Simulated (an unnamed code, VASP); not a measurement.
## InSb: VASP beside the unnamed code

The input POSCAR:

```
InSb
1.0
    0.0283490751      3.2732218521      3.2448727770
    3.2732218521      0.0283490751      3.2448727770
    3.3015709272      3.3015709272      0.0000000000
In Sb
1 1
Direct
    0.0014638032      0.0014638032     -0.0014638032
    0.2485361968      0.2485361968      0.2514638032
```

INCAR.step1

```
  PREC = Accurate
  ENCUT = 550
  ISMEAR = 0
  SIGMA = 0.01
  LREAL = F
  LASPH = T
  NELM = 120
  NBANDS = 16
  GGA = PE
  ALGO = Normal
  EDIFF = 1E-5
  LWAVE = T
  LCHARG = F
  GGA_COMPAT = F
```

Contents of INCAR.step2:

```
  PREC = Accurate
  ENCUT = 550
  EDIFF = 1E-6
  ISMEAR = 0
  SIGMA = 0.01
  LREAL = F
  LASPH = T
  NELM = 120
  ALGO = Normal
  ISIF = 2
  LWAVE = F
  LCHARG = F
  METAGGA = R2SCAN
  LMIXTAU = T
  NBANDS = 16
  ISTART = 1
  GGA_COMPAT = F
```

KPOINTS

```
regular mesh
0
Gamma
  10 10 10
```

Input for the unnamed code:

```yaml
crystal:
  lattice:
    - [0.0283490751, 3.2732218521, 3.244872777]
    - [3.2732218521, 0.0283490751, 3.244872777]
    - [3.3015709272, 3.3015709272, 0.0]
  atoms:
    - { symbol: In, position: [0.0014638032, 0.0014638032, -0.0014638032] }
    - { symbol: Sb, position: [0.2485361968, 0.2485361968, 0.2514638032] }
basis:
  ecutwfc: 500
kpoints:
  mp_grid: { grid: [10, 10, 10] }
  band_path:
    path:
      - [0.0, 0.0, 0.0]
      - [0.0, 0.0, 0.0]
      - [0.4174886453, 0.4174886453, 0.0]
      - [0.0, 0.4080753416, 0.4080753416]
      - [0.5, 0.5, 0.5]
      - [0.0, 0.0, 0.5]
      - [-0.0043821179, 0.0043821179, 0.0]
      - [0.0043821179, -0.0043821179, 0.0]
      - [-0.0043821179, 0.0043821179, 0.0]
      - [0.0043821179, -0.0043821179, 0.0]
    npoints: 1
hamiltonian:
  xc: r2scan
  pseudopotentials: { kind: paw }
scf:
  occupations: { method: gaussian, width: 0.01 }
  n_extra_bands: 5
output:
  forces: true
  stress: true
  eigenvalues: true
```

Alike in both runs: task single point; functional r2SCAN; k mesh 10 × 10 × 10; occupations gaussian, width 0.01 eV; no spin polarisation.

|  | VASP | unnamed code |
| --- | --- | --- |
| version | VASP 6.6.1 | unnamed code |
| potentials or method | VASP PAW PBE potentials, release 64 (In_d, Sb), cutoff 550 eV | scalar-relativistic, plane waves, PAW |
| valence electrons in the cell | 18 | 28 |

```csv
,VASP,unnamed code,unnamed code less VASP
gap on the k mesh at the Fermi level (eV),0.07,0.07,+0.002
least direct gap on the mesh (eV),0.07,0.07,+0.002
pressure (GPa),0.6,0.6,+0.02
"traceless stress, the component that is largest in VASP (GPa)",-0.51,-0.51,+0.002
```

VASP's potentials were made for PBE, not for r2SCAN. The functional is the same, so the differences come from potentials, cutoffs and numerics. VASP's potentials hold 18 valence electrons a cell and the unnamed code's 28, so a difference there can come from the potentials and not from the codes.

Spin-orbit coupling is off throughout.

Run times:

|  | VASP | unnamed code |
| --- | --- | --- |
| wall time | not given | 7.3 s |
| run on | 1 core | 4 threads |
| processor | virtual AMD Turin | Intel Xeon 6975P-C (Granite Rapids) |
| launch command | `mpirun -np 1 vasp_std > vasp.out` | `dft run input.yaml --threads 4 --pin off --max-ram 8192MiB --backend cpu --events-out ev --progress --plain --runs-dir out` |

Each run was timed once on a host shared with other jobs, which can slow it. A run may also have computed things that aren't shown. The unnamed code was a development build. These times show the scale of the cost.
